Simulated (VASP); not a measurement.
ScAl2N3:

```
Sc Al N
1.0
     1.45511   -2.56024   -0.01697
    -4.48335   -2.62838    0.07974
     0.11792    0.02030   -7.37592
Sc Al N
2 4 6
Direct
  0.02200 0.00864 0.00027
  0.49420 0.50166 0.00229
  0.99924 0.66875 0.66230
  0.48032 0.17181 0.66444
  0.49112 0.83176 0.34718
  0.00231 0.34870 0.33935
  0.49601 0.82705 0.82211
  0.01499 0.33752 0.81481
  0.01247 0.98521 0.50939
  0.48176 0.49902 0.50088
  0.99895 0.66407 0.16671
  0.50664 0.15579 0.17028
```

* Program: VASP 6.6.1
* Task: relaxation of cell and atoms
* Functional: PBE
* Potentials or basis: VASP PAW PBE potentials, release 64 (Sc_sv, Al, N)
* Cutoff: 600 eV
* k mesh: 4 × 4 × 2
* Occupations: gaussian, width 0.1 eV
* Spin: no spin polarisation

At the start: pressure 5.6 GPa; volume 9.40 Å³/atom.

**Question.** Where does the relaxation end?

**Answer.** Over 16 steps the energy falls by 63.6 meV/atom and the volume is 9.48 Å³/atom (+0.8 %); space group P1 (No. 1, to 0.1 Å) before, P-3m1 (No. 164, to 0.1 Å).

Step by step:
```tsv
step	energy change (eV)	largest force (eV/Å)	pressure (GPa)	volume (Å³)
1	0.0000	2.9371	5.55	112.84
2	-0.4299	1.9201	-7.46	118.19
3	-0.5879	1.0279	-3.82	116.27
4	-0.7300	0.3518	0.86	113.46
5	-0.7303	0.3456	1.11	113.33
6	-0.7514	0.2248	-0.28	113.94
7	-0.7517	0.2452	-0.45	114.01
8	-0.7592	0.1084	-0.03	113.79
9	-0.7595	0.1225	0.07	113.74
10	-0.7618	0.0677	0.11	113.73
11	-0.7618	0.0677	0.11	113.73
12	-0.7624	0.0283	-0.10	113.83
13	-0.7625	0.0333	-0.20	113.88
14	-0.7627	0.0280	0.09	113.73
15	-0.7627	0.0272	0.07	113.74
16	-0.7628	0.0135	0.00	113.78
```

Final structure:
```
CELL_PARAMETERS angstrom
1.50090 -2.59972 0.00014
-4.49148 -2.59324 -0.00301
-0.00247 -0.00185 -7.30807
ATOMIC_POSITIONS crystal
Sc 0.00038 0.00024 0.99999
Sc 0.50034 0.50027 0.00009
Al 0.99981 0.66668 0.66023
Al 0.49984 0.16657 0.66033
Al 0.49983 0.83322 0.33971
Al 0.99990 0.33315 0.33976
N 0.49995 0.83355 0.81547
N 0.00040 0.33363 0.81556
N 0.99959 0.00004 0.50000
N 0.49983 0.49998 0.49994
N 0.00015 0.66637 0.18450
N 0.49997 0.16629 0.18444
```

Caveat: the k points lie up to 0.52 Å⁻¹ apart in the final cell.

Cost: the PBE cell relaxation behind this (12 atoms in its input) took 30 min (wall time) on one MPI rank of virtual AMD Turin. Command: `mpirun -np 1 vasp_std > vasp.out`. The host was shared, so the time is rough.
